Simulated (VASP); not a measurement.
Li3Rh, 4 atoms in the cell. The typed cell holds 4 atoms: a = 4.295 Å, b = 4.306 Å, c = 4.358 Å, α = 60.08°, β = 60.01°, γ = 59.59°.  This cell differs from its parent crystal: atoms moved at random and the cell strained at random.

```yaml
Program: VASP 6.6.1
Task: single point
Functional: PBEsol
Potentials_or_basis: VASP PAW PBE potentials, release 64 (Li_sv, Rh_pv)
Cutoff: 750 eV
k_mesh: 10 × 10 × 10
Occupations: gaussian, width 0.1 eV
Spin: no spin polarisation
Dipole_correction: no
Further_INCAR_settings: ALGO = Normal; EDIFF = 1e-06; NBANDS = 20
```

Potentials or basis: VASP PAW PBE potentials, release 64 (Li_sv, Rh_pv).

Launch:

```bash
$ cat potpaw_PBE.64/Li_sv/POTCAR potpaw_PBE.64/Rh_pv/POTCAR > POTCAR
$ mpirun -np 1 vasp_std > vasp.out
```

Hardware: 1 thread of Intel Xeon 8259CL (shared host).

Question: Estimate the wall time of this run.

Answer: It took 22 min on 1 thread of Intel Xeon 8259CL (shared host), peak memory 0.91 GiB. Counts: scf iterations 12, k points 504.
